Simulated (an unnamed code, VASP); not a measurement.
**One calculation of Zr, two programs**

Contents of POSCAR:

```
Zr
1.0
    3.2320000000      0.0000000000      0.0000000000
   -1.6160000000      2.7989941050      0.0000000000
    0.0000000000      0.0000000000      5.1470000000
Zr
2
Direct
    0.6666666667      0.3333333333      0.7500000000
    0.3333333333      0.6666666667      0.2500000000
```

The input INCAR.step1:

```
SYSTEM = Zr
  PREC = Accurate
  ENCUT = 600
  EDIFF = 1E-5
  ISMEAR = -1
  SIGMA = 0.05
  LREAL = .False.
  LASPH = .True.
  NELM = 100
  ALGO = Normal
  LWAVE = .True.
  LCHARG = .False.
  GGA = PE
  NBANDS = 19
```

The input INCAR.step2:

```
SYSTEM = Zr
  PREC = Accurate
  ENCUT = 600
  EDIFF = 1E-6
  ISMEAR = -1
  SIGMA = 0.05
  LREAL = .False.
  LASPH = .True.
  NELM = 100
  ALGO = Normal
  ISIF = 3
  LWAVE = .False.
  LCHARG = .False.
  GGA = PE
  LHFCALC = .True.
  AEXX = 0.25
  PRECFOCK = Normal
  IBRION = 2
  NSW = 60
  EDIFFG = -0.01
  ISTART = 1
```

The input KPOINTS:

```
Automatic mesh
0
Gamma
  5 5 3
  0 0 0
```

input.yaml

```yaml
crystal:
  lattice:
    - [3.232, 0.0, 0.0]
    - [-1.616, 2.798994105, 0.0]
    - [0.0, 0.0, 5.147]
  atoms:
    - { symbol: Zr, position: [0.6666666667, 0.3333333333, 0.75] }
    - { symbol: Zr, position: [0.3333333333, 0.6666666667, 0.25] }
hamiltonian:
  xc: pbe0
  pseudopotentials: { kind: paw }
kpoints:
  mp_grid: { grid: [5, 5, 3] }
scf:
  occupations: { method: fermi_dirac, width: 0.05 }
output:
  forces: true
  stress: true
relax:
  f_tol: 0.01
  max_steps: 40
  cell: { stress_tol: 0.05 }
```

Alike in both runs: task relaxation of cell and atoms; functional PBE0; k mesh 5 × 5 × 3; occupations fermi-dirac, width 0.05 eV; no spin polarisation.

|  | VASP | unnamed code |
| --- | --- | --- |
| version | VASP 6.6.1 | unnamed code |
| potentials or method | VASP PAW PBE potentials, release 64 (Zr_sv) | unnamed-code PAW |
| plane-wave cutoff (eV) | 600 | 420 |
| valence electrons in the cell | 24 | 24 |

VASP gave:

```
gap on the k mesh at the Fermi level, each at its own relaxed structure (eV)  : none
relaxed volume (Å³/atom)                                                      : 23.40
relaxed length of the cell vector where the two differ most in proportion (Å) : 5.105
```

Problem. Which values does the unnamed code return?

Solution. gap on the k mesh at the Fermi level, each at its own relaxed structure (eV): none; relaxed volume (Å³/atom): 23.42; relaxed length of the cell vector where the two differ most in proportion (Å): 5.038.

A gap of «none» marks a metal or a gap that the smearing closes.

The k mesh is coarse, so the values compare programs but aren't converged. Noted on the unnamed code's run: the plane-wave basis is chosen anew once the cell has moved, so the energies of steps on either side of that aren't comparable.

Run times:

|  | VASP | unnamed code |
| --- | --- | --- |
| wall time | not given | 114 s |
| run on | 1 core | 2 threads |
| processor | Intel Xeon Platinum 8488C (Sapphire Rapids) | Intel Xeon at 2.5 GHz (Skylake/Cascade Lake) |
| launch command | `mpirun -np 1 vasp_std > vasp.out` | `dft run input.yaml --threads 2 --pin off --max-ram 5632MiB --backend cpu --events-out ev --progress --plain --runs-dir out` |

Each time is that of a single run on a host shared with other jobs, which can slow it. The unnamed code's time covers its whole relaxation, of 5 steps. The unnamed code was a development build.
